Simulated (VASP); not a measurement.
A run of VASP 6.6.1 is set up as follows.

INCAR

```
PREC = Accurate
ENCUT = 600
EDIFF = 1E-6
ISMEAR = 0
SIGMA = 0.1
LREAL = False
LASPH = True
NELM = 60
ALGO = Normal
ISIF = 3
LWAVE = False
LCHARG = False
GGA = PE
IBRION = 2
NSW = 100
EDIFFG = -0.01
```

File KPOINTS:

```
Automatic mesh
0
Gamma
  12 12 6
```

The input POSCAR:

```
Sc2GaP3
1.0
    4.1242742276      0.0000000000      0.0000000000
   -2.0621371138      3.5717262533      0.0000000000
    0.0000000000      0.0000000000      7.1100474271
Sc Ga P
2 1 3
Direct
    0.3333333333      0.6666666667      0.2767429213
    0.3333333333      0.6666666667      0.7232570787
    0.6666666667      0.3333333333      0.0000000000
    0.6666666667      0.3333333333      0.5000000000
    0.0000000000      0.0000000000      0.0000000000
    0.0000000000      0.0000000000      0.5000000000
```

Potentials or basis: VASP PAW PBE potentials, release 64 (Sc_sv, Ga_d, P).

Launch:

```sh
$ cat potpaw_PBE.64/Sc_sv/POTCAR potpaw_PBE.64/Ga_d/POTCAR potpaw_PBE.64/P/POTCAR > POTCAR
$ mpirun -np 1 vasp_std > vasp.out
```

**Question.** What does it give for the relaxed cell?

**Answer.** a = 4.141 Å, b = 4.141 Å, c = 7.097 Å, α = 90.00°, β = 90.00°, γ = 120.00°.

**Question.** What does it give for the band gap on the k mesh?

**Answer.** Zero (bands 25 and 26 overlap by 2.00 eV).

**Question.** What does it give for the space group after relaxing (to 0.1 Å)?

**Answer.** P-6m2 (No. 187).

**Question.** What does it give for the relaxed volume?

**Answer.** 17.57 Å³/atom.

Final structure:
```
Sc Ga P
1.0
     4.14119    0.00000    0.00000
    -2.07060    3.58638    0.00000
     0.00000    0.00000    7.09699
Sc Ga P
2 1 3
Cartesian
  0.0000 2.3909 1.9587
  0.0000 2.3909 5.1383
  2.0706 1.1955 0.0000
  2.0706 1.1955 3.5485
  0.0000 0.0000 0.0000
  0.0000 0.0000 3.5485
```

The PBE cell relaxation behind this (6 atoms in its input) took 36 min of wall time on one MPI rank of Intel Xeon 8259CL. The host was shared with other jobs.
